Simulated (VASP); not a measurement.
# Al15Cu8 (a cell with a defect) in VASP: single point with PBE

Aim: the single point of Al15Cu8 (a cell with a defect) with PBE.

Program: VASP 6.6.1. These are calculated values, not measurements. Logs are shortened: lines on timing, memory, paths and dates and some standing lists are left out, and cuts for length are marked.

**1. The cell of the first run**

The cell holds a defect, 23 atoms: a = 7.777 Å, b = 7.777 Å, c = 8.556 Å, α = 56.63°, β = 56.63°, γ = 66.75°.

**2. Single point, PBE**

INCAR

```
SYSTEM = Al15Cu8
  ALGO = Normal
  EDIFF = 1E-6
  ENCUT = 520
  GGA = PE
  GGA_COMPAT = .False.
  ISIF = 2
  ISMEAR = 1
  LASPH = .True.
  LCHARG = .False.
  LREAL = .False.
  LWAVE = .False.
  NBANDS = 84
  NELM = 120
  PREC = Accurate
  SIGMA = 0.1
```

KPOINTS

```
k-points
0
Gamma
  1 1 1
  0 0 0
```

POSCAR

```
Al15Cu8
1.0
    0.0000000000      6.0499377500      4.8865949300
    6.0499377500      0.0000000000      4.8865949300
    6.0499377500      6.0499377500      0.0000000000
Al Cu
15 8
Direct
    0.1289748903      0.9085465479      0.2319974188
    0.3513882405      0.1637702770      0.4931867305
    0.8335779382      0.6304413027      0.0187586003
   -0.0277497377      0.4733712863      0.6795714858
    0.2770863066      0.7850690540      0.8739747932
    0.4917650132     -0.0035972738      0.1605165744
    0.7647379907      0.2660798021      0.3867140221
   -0.0276817968      0.4734521198      0.3762533173
    0.2771088641      0.7851160746      0.5654364993
    0.4917155803     -0.0036313347      0.8530270165
    0.7647104588      0.2660324352      0.0840541421
    0.1339267315      0.3357936020      0.0159000994
    0.4297381660      0.5821994042      0.2447800139
    0.6385139837      0.8431117913      0.5099460976
    0.6466890437      0.3267685619      0.7639945621
    0.1261350146      0.1262841070      0.3709570423
    0.3549709019      0.3955109884      0.6313169323
    0.6241923415      0.6289375143      0.8729848815
    0.8951825332      0.8554512153      0.1333769755
    0.1261741996      0.1263155234      0.8781184479
    0.3550438350      0.3953954898      0.1197344386
    0.6242058794      0.6289444406      0.3754128357
    0.8951145244      0.8554703148      0.6175451720
```

Potentials or basis: VASP PAW PBE potentials, release 64 (Al, Cu).

Started as:

```
> cat potpaw_PBE.64/Al/POTCAR potpaw_PBE.64/Cu/POTCAR > POTCAR
> mpirun -np 1 vasp_gam > vasp.out
```

OUTCAR:

```text
SYSTEM = Al15Cu8
   EDIFF = 1E-6
   ENCUT = 520
   GGA = PE
   ISIF = 2
   ISMEAR = 1
   LASPH = .True.
   LREAL = .False.
   NELM = 120
   PREC = Accurate

 ion  position               nearest neighbor table
   1  0.129  0.909  0.232-  16 2.54  20 2.54  19 2.62  23 2.62  13 2.69  12 2.78  10 2.82   6 2.82
                             5 3.18   9 3.18  14 3.27  11 3.35   7 3.35
   2  0.351  0.164  0.493-  14 2.61  20 2.65  16 2.65  21 2.66  17 2.66  13 2.83   9 2.89   5 2.89
                            11 3.13   7 3.13   4 3.24   8 3.24   6 3.24  10 3.24
   3  0.834  0.630  0.019-  22 2.54  18 2.54  12 2.55  13 2.68  19 2.71  23 2.71   7 2.79  11 2.79
                             8 3.24   4 3.24  10 3.30   6 3.30
   4  0.972  0.473  0.680-  18 2.49  20 2.50  23 2.58   8 2.59  17 2.63  11 2.64  15 2.76   2 3.24
                             3 3.24  12 3.25  14 3.28
   5  0.277  0.785  0.874-  20 2.45  18 2.48  19 2.62  21 2.63   9 2.64  10 2.65  14 2.76   2 2.89
                             1 3.18  13 3.33
   6  0.492  0.996  0.161-  16 2.54  22 2.57  10 2.63   9 2.65  21 2.74  19 2.80  15 2.81   1 2.82
                            13 3.07  11 3.13  14 3.23   2 3.24  12 3.26   3 3.30
   7  0.765  0.266  0.387-  16 2.54  22 2.56  11 2.59   8 2.64   3 2.79  23 2.80  12 2.81  17 2.83
                            13 3.07  15 3.09   2 3.13  10 3.13  14 3.24   1 3.35
   8  0.972  0.473  0.376-  22 2.49  16 2.50  19 2.58   4 2.59  21 2.63   7 2.64  15 2.76   2 3.24
                             3 3.24  12 3.25  14 3.28
   9  0.277  0.785  0.565-  16 2.45  22 2.48  23 2.62  17 2.63   5 2.64   6 2.65  14 2.76   2 2.89
                             1 3.18  13 3.34
  10  0.492  0.996  0.853-  20 2.54  18 2.57   6 2.63   5 2.65  17 2.74  23 2.80  15 2.81   1 2.82
                            13 3.07   7 3.13  14 3.23   2 3.24  12 3.26   3 3.30
  11  0.765  0.266  0.084-  20 2.54  18 2.56   7 2.59   4 2.64   3 2.79  19 2.80  12 2.81  21 2.83
                            13 3.07  15 3.09   2 3.13   6 3.13  14 3.24   1 3.35
  12  0.134  0.336  0.016-  20 2.51  16 2.51   3 2.55  17 2.59  21 2.59   1 2.78   7 2.81  11 2.81
                             8 3.25   4 3.25  10 3.26   6 3.26  15 3.32
  13  0.430  0.582  0.245-  18 2.53  22 2.53  17 2.58  21 2.58   3 2.68   1 2.69   2 2.83  10 3.07
                             6 3.07  11 3.07   7 3.07   5 3.33   9 3.34
  14  0.639  0.843  0.510-  22 2.55  18 2.55   2 2.61  23 2.67  19 2.67   9 2.76   5 2.76   6 3.23
                            10 3.23  11 3.24   7 3.24   1 3.27   8 3.28   4 3.28  15 3.35
  15  0.647  0.327  0.764-   4 2.76   8 2.76  10 2.81   6 2.81  17 2.82  21 2.82  22 2.89  18 2.89
                             7 3.09  11 3.09  12 3.32  14 3.35
  16  0.126  0.126  0.371-  21 2.44   9 2.45  23 2.46   8 2.50  12 2.51   7 2.54   1 2.54   6 2.54
                             2 2.65
  17  0.355  0.396  0.631-  20 2.44  22 2.46  13 2.58  12 2.59   4 2.63   9 2.63   2 2.66  10 2.74
                            15 2.82   7 2.83
  18  0.624  0.629  0.873-  23 2.44  21 2.46   5 2.48   4 2.49  13 2.53   3 2.54  14 2.55  11 2.56
                            10 2.57  15 2.89
  19  0.895  0.855  0.133-  22 2.44  20 2.46   8 2.58   5 2.62   1 2.62  14 2.67   3 2.71  11 2.80
                             6 2.80
  20  0.126  0.126  0.878-  17 2.44   5 2.45  19 2.46   4 2.50  12 2.51  11 2.54   1 2.54  10 2.54
                             2 2.65
[... 184 lines left out ...]
  Thomas-Fermi vector in A             =   2.313539
   LORBIT       =      0    0 simple, 1 ext, 2 COOP (PROOUT), +10 PAW based schemes
   GGA     = PE    functional components
   LHFCALC =     F    Hartree Fock is set to
   AEXX    =    0.0000 exact exchange contribution
   IVDW    =     0    specifies the selected vdW correction
   LEPSILON=     F    determine dielectric tensor
   LRPA    =     F    only Hartree local field effects (RPA)
 non-spin polarized calculation
 Methfessel and Paxton  Order N= 1 SIGMA  =   0.10
  energy-cutoff  :      520.00
  volume of cell :      357.72
 maximum number of plane-waves:      4818
 NGX is ok and might be reduce to    60

 number of electron     132.9999997 magnetization

 Free energy of the ion-electron system (eV)
  ---------------------------------------------------
  ext. energy  EPLUGINS =         0.00000000
  ---------------------------------------------------
  free energy    TOTEN  =       -79.94129794 eV

  energy without entropy =      -79.91473497  energy(sigma->0) =      -79.93244362

 E-fermi :   8.0045     XC(G=0): -10.6224

 val. band max:        7.7750954356   @ k =   0.0000   0.0000   0.0000
 cond. band min:       8.0047652321   @ k =   0.0000   0.0000   0.0000
 fundamental gap:      0.2296697965
 Fermi energy:         8.0044900969

 k-point     1 :       0.0000    0.0000    0.0000
  band No.  band energies     occupation
      1      -3.1343      2.00000
      2      -0.3364      2.00000
      3      -0.0981      2.00000
      4      -0.0611      2.00000
      5       0.2207      2.00000
      6       0.4151      2.00000
[... 70 lines left out ...]
     77       9.3979     -0.00000
     78       9.5211     -0.00000
 [bands above 78 left out]

------------------------ aborting loop because EDIFF is reached ----------------------------------------

  FORCE on cell =-STRESS in cart. coord.  units (eV):
  Direction    XX          YY          ZZ          XY          YZ          ZX
  --------------------------------------------------------------------------------------
  -------------------------------------------------------------------------------------
  Total        1.9574208      1.9732023     11.8066692     -4.3829270      0.4504504     -0.4504443
  in kB        8.7671135      8.8377976     52.8810208    -19.6307402      2.0175271     -2.0175000
  external PRESSURE =      23.4953106 kB  Pullay stress =       0.0000000 kB

 VOLUME and BASIS-vectors are now :
 -----------------------------------------------------------------------------
  energy-cutoff  :      520.00
  volume of cell :      357.72
      direct lattice vectors                 reciprocal lattice vectors
     0.000000000  6.049937750  4.886594930    -0.082645478  0.082645478  0.102320738
     6.049937750  0.000000000  4.886594930     0.082645478 -0.082645478  0.102320738
     6.049937750  6.049937750  0.000000000     0.082645478  0.082645478 -0.102320738

 POSITION                                       TOTAL-FORCE (eV/Angst)
 -----------------------------------------------------------------------------------
      6.90022      2.18386      5.06995        -0.009577      0.010194      0.001817
      3.97455      5.10963      2.51737        -0.005387      0.005172      0.006465
      3.92762      5.15658      7.15407        -0.004469      0.003726     -0.005777
      6.97523      9.99342      7.06417        -0.003312     -0.004435     -0.004685
     10.03711      6.96385      5.19032        -0.005322     -0.003775      0.004092
      6.99929      3.94626      7.27207        -0.002933     -0.003998      0.003073
[... 15 lines left out ...]
      6.07630      6.04763      6.12364         0.002243      0.005534      0.000862
      8.91165      9.15150      8.55440         0.006664      0.005459      0.001574
 -----------------------------------------------------------------------------------
    total drift:                                0.001063      0.000517     -0.000600

  FREE ENERGIE OF THE ION-ELECTRON SYSTEM (eV)
  ---------------------------------------------------
  free  energy   TOTEN  =       -79.9412979447 eV

  energy  without entropy=      -79.9147349658  energy(sigma->0) =      -79.93244362
```

stdout:

```text
POSCAR found type information on POSCAR AlCu
 POSCAR found :  2 types and      23 ions
 scaLAPACK will be used
 -----------------------------------------------------------------------------
|                                                                             |
|                                                                             |
|     You have a (more or less) 'large supercell' and for larger cells it     |
|     might be more efficient to use real-space projection operators.         |
|     Therefore, try LREAL= Auto in the INCAR file.                           |
|     Mind: For very accurate calculation, you might also keep the            |
|     reciprocal projection scheme (i.e. LREAL=.FALSE.).                      |
|                                                                             |
 -----------------------------------------------------------------------------

 LDA part: xc-table for (Slater+PW92), standard interpolation
 POSCAR, INCAR and KPOINTS ok, starting setup
 FFT: planning ... GRIDC
 FFT: planning ... GRID_SOFT
 FFT: planning ... GRID
 WAVECAR not read
 entering main loop
```

It took 98 s on 1 thread of Intel Xeon (Emerald Rapids), shared host; peak memory 0.49 GiB.

Results:

- Free energy: -79.9413 eV
- Pressure: 2.3 GPa
- Largest force: 0.018 eV/Å
- Band gap on the k mesh: zero (an odd number of electrons rules out a gap without spin polarisation)

Forces in eV/Å, atoms in the order of the input:
```
Al  -0.010  0.010  0.002
Al  -0.005  0.005  0.006
Al  -0.004  0.004 -0.006
Al  -0.003 -0.004 -0.005
Al  -0.005 -0.004  0.004
Al  -0.003 -0.004  0.003
Al   0.000 -0.007  0.002
Al   0.003  0.004 -0.006
Al   0.004  0.005  0.003
Al   0.003  0.002  0.003
Al   0.006  0.000  0.003
Al   0.007 -0.007  0.000
Al  -0.001  0.001 -0.009
Al   0.011 -0.011 -0.009
Al  -0.007  0.008  0.003
Cu   0.012 -0.002  0.004
Cu  -0.004  0.004 -0.004
Cu  -0.006 -0.001  0.002
Cu  -0.004 -0.007  0.001
Cu   0.002 -0.011  0.002
Cu  -0.003  0.004 -0.003
Cu   0.002  0.006  0.001
Cu   0.007  0.005  0.002
```

Stress tensor (GPa, compression positive):
```
 0.88 -1.96 -0.20
-1.96  0.88  0.20
-0.20  0.20  5.29
```

Caveat: the k points lie up to 0.98 Å⁻¹ apart, too coarse for converged energies and pressures of a metal.

The gap in the log of VASP goes by the Fermi energy; the results here count the filled bands.